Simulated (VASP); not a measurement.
Here is a VASP 6.6.1 calculation.

Contents of INCAR:

```
ALGO = Normal
EDIFF = 1E-6
EDIFFG = -0.01
ENCUT = 600
GGA = RP
IBRION = 2
ISIF = 3
ISMEAR = -1
ISPIN = 2
LASPH = True
LCHARG = False
LMAXMIX = 4
LORBIT = 11
LREAL = False
LWAVE = False
MAGMOM = 1.7 -1.7
NELM = 150
NSW = 80
PREC = Accurate
SIGMA = 0.05
```

The input KPOINTS:

```
k-points
0
Gamma
  11 11 11
```

The input POSCAR:

```
Co
1.0
    2.8082743434      0.0000000000      0.0000000000
    0.0000000000      2.8082743434      0.0000000000
    0.0000000000      0.0000000000      2.8082743434
Co
2
Direct
    0.0000000000      0.0000000000      0.0000000000
    0.5000000000      0.5000000000      0.5000000000
```

Potentials or basis: VASP PAW PBE potentials, release 64 (Co).

The run is started by

```bash
$ cat potpaw_PBE.64/Co/POTCAR > POTCAR
$ mpirun -np 1 vasp_std > vasp.out
```

Problem. Estimate the net moment.

Solution. 0.00 μB per cell.

Problem. Predict the space group after relaxing (to 0.1 Å).

Solution. Im-3m (No. 229).

Problem. Predict the relaxed volume.

Solution. 10.93 Å³/atom.

Problem. What does it give for the site moments?

Solution. Co +0.86, -0.86 μB.

Step by step:
| step | energy change (eV) | largest force (eV/Å) | pressure (GPa) | volume (Å³) |
| --- | --- | --- | --- | --- |
| 1 | 0.0000 | 0.0000 | -2.33 | 22.15 |
| 2 | -0.0005 | 0.0000 | 2.17 | 21.63 |
| 3 | -0.0021 | 0.0000 | 0.04 | 21.87 |

Caveat: the antiferromagnetic order is the one typed at the start, and another may lie lower; the PAW data sets were made with another functional, which shifts forces and pressure a little.

Run time: the RPBE cell relaxation behind this (2 atoms in its input) needed 60 s of wall time on one MPI rank of Intel Xeon Platinum 8488C (Sapphire Rapids). The host was shared, so the time is rough.
